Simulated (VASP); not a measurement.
# AlN (P6_3mc) in VASP: notebook

AlN is run at these levels: PBE; tasks: single point.

Everything below comes from runs of VASP 6.6.1. Logs are shortened: lines on timing, memory, paths and dates and some standing lists are left out, and cuts for length are marked.

**What was measured.**

From “Self-assembly of well-separated AlN nanowires directly on sputtered metallic TiN films”, 2019, arxiv:1910.07391, for a bulk crystal of AlN at 10 K: band gap 6.034 eV (an exciton energy, a little under the gap).

The results are compared with them further down.

## 1. The cell of the first run

It takes space group P6_3mc (No. 186, hexagonal). Conventional cell: a = 3.134 Å, b = 3.134 Å, c = 5.014 Å, α = 90.00°, β = 90.00°, γ = 120.00°. Al (site symmetry 3m) has 4 N at 1.91 Å within 2.5 Å. Within 2.5 Å of N (site symmetry 3m) lie 4 Al at 1.91 Å.

## 2. Single point, PBE

Contents of INCAR:

```
PREC     = Accurate       # precision mode
ENCUT    = 600            # plane-wave cutoff, eV
EDIFF    = 1E-6           # SCF threshold, eV
ISMEAR   = 0              # smearing method
SIGMA    = 0.01           # smearing width, eV
LREAL    = F              # projectors in reciprocal space
LASPH    = T              # aspherical terms in the spheres
NELM     = 120            # most SCF steps
ALGO     = Normal         # electronic algorithm
ISIF     = 2              # what is computed and relaxed
LWAVE    = F              # write WAVECAR
LCHARG   = F              # write CHGCAR
GGA      = PE             # functional
NBANDS   = 16             # bands
GGA_COMPAT= F
```

Contents of KPOINTS:

```
Automatic mesh
0
Gamma
  6 6 4
```

Contents of POSCAR:

```
AlN
1.0
    3.1336164949      0.0000000000      0.0000000000
   -1.5668082474      2.7137914883      0.0000000000
    0.0000000000      0.0000000000      5.0139877163
Al N
2 2
Direct
    0.3333333333      0.6666666667      0.0000000000
    0.6666666667      0.3333333333      0.5000000000
    0.3333333333      0.6666666667      0.3800000000
    0.6666666667      0.3333333333      0.8800000000
```

Potentials or basis: VASP PAW PBE potentials, release 64 (Al, N).

Run with:

```console
$ cat potpaw_PBE.64/Al/POTCAR potpaw_PBE.64/N/POTCAR > POTCAR
$ mpirun -np 1 vasp_std > vasp.out
```

OUTCAR:

```text
PREC = Accurate
   ENCUT = 600
   EDIFF = 1E-6
   ISMEAR = 0
   LREAL = F
   LASPH = T
   NELM = 120
   ISIF = 2
   GGA = PE

 ion  position               nearest neighbor table
   1  0.333  0.667  0.000-   3 1.91   4 1.91   4 1.91   4 1.91   2 3.09   2 3.09   2 3.09   2 3.09
                             2 3.09   2 3.09
   2  0.667  0.333  0.500-   4 1.91   3 1.91   3 1.91   3 1.91   1 3.09   1 3.09   1 3.09   1 3.09
                             1 3.09   1 3.09
   3  0.333  0.667  0.380-   1 1.91   2 1.91   2 1.91   2 1.91
   4  0.667  0.333  0.880-   2 1.91   1 1.91   1 1.91   1 1.91

  LATTYP: Found a hexagonal cell.
 ALAT       =     3.1336164949
 C/A-ratio  =     1.6000642467

  Lattice vectors:

 A1 = (   3.1336164949,   0.0000000000,   0.0000000000)
 A2 = (  -1.5668082474,   2.7137914883,   0.0000000000)
 A3 = (   0.0000000000,   0.0000000000,   5.0139877163)

Analysis of symmetry for initial positions (statically):
=====================================================================
 Subroutine PRICEL returns:
 Original cell was already a primitive cell.

 Routine SETGRP: Setting up the symmetry group for a
 hexagonal supercell.

 Subroutine GETGRP returns: Found 12 space group operations
 (whereof  6 operations were pure point group operations)
 out of a pool of 24 trial point group operations.

The static configuration has the point symmetry C_3v.
 The point group associated with its full space group is C_6v.

Analysis of symmetry for dynamics (positions and initial velocities):
=====================================================================
 Subroutine PRICEL returns:
 Original cell was already a primitive cell.

 Routine SETGRP: Setting up the symmetry group for a
 hexagonal supercell.

 Subroutine GETGRP returns: Found 12 space group operations
 (whereof  6 operations were pure point group operations)
 out of a pool of 24 trial point group operations.

The dynamic configuration has the point symmetry C_3v.
 The point group associated with its full space group is C_6v.

 Subroutine INISYM returns: Found 12 space group operations
 (whereof  6 operations are pure point group operations),
 and found     1 'primitive' translations

----------------------------------------------------------------------------------------

                                     Primitive cell

  volume of cell :      42.6389

  direct lattice vectors                    reciprocal lattice vectors
     3.133616495  0.000000000  0.000000000     0.319120097  0.184244074  0.000000000
    -1.566808247  2.713791488  0.000000000     0.000000000  0.368488148  0.000000000
     0.000000000  0.000000000  5.013987716     0.000000000  0.000000000  0.199442052

  length of vectors
     3.133616495  3.133616493  5.013987716     0.368488148  0.368488148  0.199442052

  position of ions in fractional coordinates (direct lattice)
     0.333333333  0.666666667  0.000000000
     0.666666667  0.333333333  0.500000000
     0.333333333  0.666666667  0.380000000
     0.666666667  0.333333333  0.880000000

  ion indices of the primitive-cell ions
   primitive index   ion index
                 1           1
                 2           2
                 3           3
                 4           4

----------------------------------------------------------------------------------------

 KPOINTS: Automatic mesh

Automatic generation of k-mesh.
 Grid dimensions read from file:
 generate k-points for:    6    6    4

 Generating k-lattice:

  Cartesian coordinates                     Fractional coordinates (reciprocal lattice)
     0.053186683  0.030707346  0.000000000     0.166666667  0.000000000  0.000000000
     0.000000000  0.061414691  0.000000000     0.000000000  0.166666667  0.000000000
     0.000000000  0.000000000  0.049860513     0.000000000  0.000000000  0.250000000

  Length of vectors
     0.061414691  0.061414691  0.049860513

  Shift w.r.t. Gamma in fractional coordinates (k-lattice)
     0.000000000  0.000000000  0.000000000

 Subroutine IBZKPT returns following result:
 ===========================================

 Found     21 irreducible k-points:

 Following reciprocal coordinates:
            Coordinates               Weight
  0.000000  0.000000  0.000000      1.000000
  0.166667  0.000000  0.000000      6.000000
  0.333333  0.000000  0.000000      6.000000
  0.500000  0.000000  0.000000      3.000000
  0.166667  0.166667  0.000000      6.000000
  0.333333  0.166667  0.000000     12.000000
[... 13 lines left out ...]
  0.333333  0.166667  0.500000     12.000000
  0.333333  0.333333  0.500000      2.000000
   k-points           NKPTS =     21   k-points in BZ     NKDIM =     21   number of bands    NBANDS=     16
   number of dos      NEDOS =    301   number of ions     NIONS =      4
   total plane-waves  NPLWV =  31360
   dimension x,y,z NGX =    28 NGY =   28 NGZ =   40
   dimension x,y,z NGXF=    56 NGYF=   56 NGZF=   80
   ions per type =               2   2
   NGX,Y,Z   is equivalent  to a cutoff of  14.85, 14.85, 13.26 a.u.
   NGXF,Y,Z  is equivalent  to a cutoff of  29.71, 29.71, 26.53 a.u.
 SYSTEM =  unknown system
   PREC   = accura    normal or accurate (medium, high low for compatibility)
   ISTART =      0    job   : 0-new  1-cont  2-samecut
   ICHARG =      2    charge: 1-file 2-atom 10-const
   ISPIN  =      1    spin polarized calculation?
   LNONCOLLINEAR =      F non collinear calculations
   LSORBIT =      F    spin-orbit coupling
   LASPH  =      T    aspherical Exc in radial PAW
   ENCUT  =  600.0 eV  44.10 Ry    6.64 a.u.   6.26  6.26 10.01*2*pi/ulx,y,z
   NELM   =    120;   NELMIN=  2; NELMDL= -5     # of ELM steps
   EDIFF  = 0.1E-05   stopping-criterion for ELM
   LREAL  =      F    real-space projection
   EDIFFG = 0.1E-04   stopping-criterion for IOM
   NSW    =      0    number of steps for IOM
   IBRION =     -1    ionic relax: 0-MD 1-quasi-New 2-CG
   NFREE  =      0    steps in history (QN), initial steepest desc. (CG)
   ISIF   =      2    stress and relaxation
   ISYM   =      2    0-nonsym 1-usesym 2-fastsym
   POTIM  = 0.5000    time-step for ionic-motion
   TEBEG  =    0.0;   TEEND  =   0.0 temperature during run
   PSTRESS=    0.0 pullay stress
   NELECT =      16.0000    total number of electrons
   NUPDOWN=      -1.0000    fix difference up-down
   EMIN   =  10.00;   EMAX   =-10.00  energy-range for DOS
   EFERMI =   0.00;   METHOD = LEGACY
   ISMEAR =     0;   SIGMA  =   0.01  broadening in eV -4-tet -1-fermi 0-gaus
   EFERMI_NEDOS =   21; number of points for ismear=-14 and -15
   IALGO  =     38    algorithm
   IMIX   =      4    mixing-type and parameters
     AMIX     =   0.40;   BMIX     =  1.00
     AMIX_MAG =   1.60;   BMIX_MAG =  1.00
  volume/ion in A,a.u.               =      10.66        71.94
  Fermi-wavevector in a.u.,A,eV,Ry     =   1.180809  2.231405 18.970736  1.394310
  Thomas-Fermi vector in A             =   2.317094
   LORBIT       =      0    0 simple, 1 ext, 2 COOP (PROOUT), +10 PAW based schemes
   GGA     = PE    functional components
   LHFCALC =     F    Hartree Fock is set to
   AEXX    =    0.0000 exact exchange contribution
   IVDW    =     0    specifies the selected vdW correction
   LEPSILON=     F    determine dielectric tensor
   LRPA    =     F    only Hartree local field effects (RPA)
 non-spin polarized calculation
 Gauss-broadening in eV      SIGMA  =   0.01
  energy-cutoff  :      600.00
  volume of cell :       42.64
 maximum number of plane-waves:      1448
 NGX is ok and might be reduce to    28

 number of electron      15.9999999 magnetization

 Free energy of the ion-electron system (eV)
  ---------------------------------------------------
  ext. energy  EPLUGINS =         0.00000000
  ---------------------------------------------------
  free energy    TOTEN  =       -29.78082770 eV

  energy without entropy =      -29.78082770  energy(sigma->0) =      -29.78082770

 E-fermi :   6.0273     XC(G=0): -10.8208

 val. band max:        5.9332141818   @ k =   0.0000   0.0000   0.0000
 cond. band min:       9.9833057531   @ k =   0.0000   0.0000   0.0000
 fundamental gap:      4.0500915713
 Fermi energy:         6.0272520799

 k-point     1 :       0.0000    0.0000    0.0000
  band No.  band energies     occupation
      1      -9.1083      2.00000
      2      -7.0206      2.00000
      3       0.0478      2.00000
      4       5.1106      2.00000
      5       5.1106      2.00000
      6       5.7582      2.00000
[... 8 lines left out ...]
     15      18.9069      0.00000
     16      18.9069      0.00000

 k-point     2 :       0.1667    0.0000    0.0000
  band No.  band energies     occupation
      1      -8.7704      2.00000
      2      -6.8393      2.00000
      3       0.4563      2.00000
      4       3.7071      2.00000
      5       4.4700      2.00000
      6       4.7249      2.00000
[... 8 lines left out ...]
     15      18.1754      0.00000
     16      18.6111      0.00000

 k-point     3 :       0.3333    0.0000    0.0000
  band No.  band energies     occupation
      1      -7.9008      2.00000
      2      -6.5195      2.00000
      3       1.5014      2.00000
      4       1.6023      2.00000
      5       2.6735      2.00000
      6       4.1430      2.00000
[... 8 lines left out ...]
     15      17.8571      0.00000
     16      20.1461      0.00000

 k-point     4 :       0.5000    0.0000    0.0000
  band No.  band energies     occupation
      1      -7.2016      2.00000
      2      -6.5251      2.00000
      3       0.5874      2.00000
      4       1.8464      2.00000
      5       2.6484      2.00000
      6       3.9001      2.00000
[... 8 lines left out ...]
     15      18.6405      0.00000
     16      20.8811      0.00000

 k-point     5 :       0.1667    0.1667    0.0000
  band No.  band energies     occupation
      1      -8.1605      2.00000
      2      -6.5823      2.00000
      3       1.2257      2.00000
      4       2.6207      2.00000
      5       2.6222      2.00000
      6       4.2759      2.00000
[... 8 lines left out ...]
     15      18.2894      0.00000
     16      19.8087      0.00000

 k-point     6 :       0.3333    0.1667    0.0000
  band No.  band energies     occupation
      1      -7.2711      2.00000
      2      -6.4661      2.00000
      3       1.0751      2.00000
      4       2.0769      2.00000
      5       2.5122      2.00000
      6       3.2050      2.00000
[... 8 lines left out ...]
     15      18.2691      0.00000
     16      20.4454      0.00000
[... 210 lines left out ...]
 k-point    18 :       0.5000    0.0000    0.5000
  band No.  band energies     occupation
      1      -6.8390      2.00000
      2      -6.8390      2.00000
      3       0.4362      2.00000
      4       0.4362      2.00000
      5       4.5160      2.00000
      6       4.5160      2.00000
[... 8 lines left out ...]
     15      19.0321      0.00000
     16      19.0321      0.00000

 k-point    19 :       0.1667    0.1667    0.5000
  band No.  band energies     occupation
      1      -7.4578      2.00000
      2      -7.4578      2.00000
      3       1.7844      2.00000
      4       1.7844      2.00000
      5       4.1592      2.00000
      6       4.1592      2.00000
[... 8 lines left out ...]
     15      18.7226      0.00000
     16      18.7226      0.00000

 k-point    20 :       0.3333    0.1667    0.5000
  band No.  band energies     occupation
      1      -6.8577      2.00000
      2      -6.8577      2.00000
      3       0.8685      2.00000
      4       0.8685      2.00000
      5       3.3775      2.00000
      6       3.3775      2.00000
[... 8 lines left out ...]
     15      19.2327      0.00000
     16      19.2327      0.00000

 k-point    21 :       0.3333    0.3333    0.5000
  band No.  band energies     occupation
      1      -6.6415      2.00000
      2      -6.6415      2.00000
      3       1.1723      2.00000
      4       1.1723      2.00000
      5       2.1776      2.00000
      6       2.1776      2.00000
[... 8 lines left out ...]
     15      19.6743      0.00000
     16      19.6743      0.00000

------------------------ aborting loop because EDIFF is reached ----------------------------------------

  FORCE on cell =-STRESS in cart. coord.  units (eV):
  Direction    XX          YY          ZZ          XY          YZ          ZX
  --------------------------------------------------------------------------------------
  -------------------------------------------------------------------------------------
  Total       -0.3202733     -0.3202733      0.1401008     -0.0000000      0.0000000      0.0000000
  in kB      -12.0344363    -12.0344363      5.2643619     -0.0000000      0.0000000      0.0000000
  external PRESSURE =      -6.2681702 kB  Pullay stress =       0.0000000 kB

 VOLUME and BASIS-vectors are now :
 -----------------------------------------------------------------------------
  energy-cutoff  :      600.00
  volume of cell :       42.64
      direct lattice vectors                 reciprocal lattice vectors
     3.133616495  0.000000000  0.000000000     0.319120097  0.184244074  0.000000000
    -1.566808247  2.713791488  0.000000000     0.000000000  0.368488148  0.000000000
     0.000000000  0.000000000  5.013987716     0.000000000  0.000000000  0.199442052

 POSITION                                       TOTAL-FORCE (eV/Angst)
 -----------------------------------------------------------------------------------
     -0.00000      1.80919      0.00000        -0.000000     -0.000000     -0.115435
      1.56681      0.90460      2.50699        -0.000000     -0.000000     -0.115435
     -0.00000      1.80919      1.90532         0.000000     -0.000000      0.115435
      1.56681      0.90460      4.41231        -0.000000      0.000000      0.115435
 -----------------------------------------------------------------------------------
    total drift:                               -0.000000      0.000000      0.000503

  FREE ENERGIE OF THE ION-ELECTRON SYSTEM (eV)
  ---------------------------------------------------
  free  energy   TOTEN  =       -29.7808276953 eV

  energy  without entropy=      -29.7808276953  energy(sigma->0) =      -29.78082770
```

Wall time 15 s (1 thread of Intel Xeon 8481C, shared host); peak memory 0.17 GiB.

What came out:

```
Free energy            : -29.7808 eV
Pressure               : -0.6 GPa
Largest force          : 0.115 eV/Å
Band gap on the k mesh : 4.05 eV
```

Forces on the atoms (eV/Å):
```
Al   0.000  0.000 -0.115
Al   0.000  0.000 -0.115
N    0.000  0.000  0.115
N    0.000  0.000  0.115
```

Stress tensor (GPa, compression positive):
```
-1.20  0.00  0.00
 0.00 -1.20  0.00
 0.00  0.00  0.53
```

## 3. Single point, PBE

This run uses another cell than the first one, of 11.08 Å³/atom.

Contents of INCAR:

```
SYSTEM = AlN
PREC = Accurate
ENCUT = 600
EDIFF = 1E-6
ISMEAR = 0
SIGMA = 0.01
LREAL = .False.
LASPH = .True.
NELM = 120
ALGO = Normal
ISIF = 2
LWAVE = .False.
LCHARG = .True.
GGA = PE
LELF = .True.
LVHAR = .True.
NBANDS = 16
GGA_COMPAT = .False.
```

Contents of KPOINTS:

```
Automatic mesh
0
Gamma
  6 6 4
  0 0 0
```

Contents of POSCAR:

```
AlN
1.0
    3.1740547162      0.0000000000      0.0000000000
   -1.5870273581      2.7488120152      0.0000000000
    0.0000000000      0.0000000000      5.0786914685
Al N
2 2
Direct
    0.3333333333      0.6666666667      0.0000000000
    0.6666666667      0.3333333333      0.5000000000
    0.3333333333      0.6666666667      0.3800000000
    0.6666666667      0.3333333333      0.8800000000
```

Potentials or basis: VASP PAW PBE potentials, release 64 (Al, N).

Run with:

```console
$ cat potpaw_PBE.64/Al/POTCAR potpaw_PBE.64/N/POTCAR > POTCAR
$ mpirun -np 1 vasp_std > vasp.out
```

Wall time 15 s (1 thread of Intel Xeon 8481C, shared host); peak memory 0.17 GiB.

It converged, with:

| Property | Result |
| --- | --- |
| Free energy | -29.7393 eV |
| Pressure | -7.5 GPa |
| Largest force | 0.089 eV/Å |
| Band gap on the k mesh | 3.72 eV |

Forces on the atoms (eV/Å):
```
Al   0.000  0.000 -0.089
Al   0.000  0.000 -0.089
N    0.000  0.000  0.089
N    0.000  0.000  0.089
```

Stress tensor (GPa, compression positive):
```
-8.12  0.00  0.00
 0.00 -8.12  0.00
 0.00  0.00 -6.23
```

Levels at points of the mesh, in eV from the valence-band top:
```csv
k point,band 5,band 6,band 7,band 8,band 9,band 10,band 11,band 12
"(0.00, 0.00, 0.00)",-0.80,-0.17,-0.17,0.00,3.72,6.17,10.15,10.74
"(0.50, 0.00, 0.00)",-3.20,-1.98,-1.68,-0.64,5.63,5.69,7.70,9.88
"(0.00, 0.00, 0.50)",-0.50,-0.50,-0.50,-0.50,5.97,5.97,9.87,9.87
"(0.50, 0.00, 0.50)",-1.38,-1.38,-1.30,-1.30,5.13,5.13,8.93,8.93
```

Caveat: the cell stands under tension.

## 4. How close it comes

Step 2. Measured gap of AlN: 6.034 eV (an exciton energy, a little under the gap; 10 K; quoted in “Self-assembly of well-separated AlN nanowires directly on sputtered metallic TiN films”, 2019, arxiv:1910.07391). This calculation gives 4.05 eV (-1.98 eV). 2 values of this kind are on record (6.034 to 6.0343 eV); this one was drawn at random. The value is that of PBE, without temperature or zero-point motion. Semilocal functionals fall short of measured gaps as a rule.
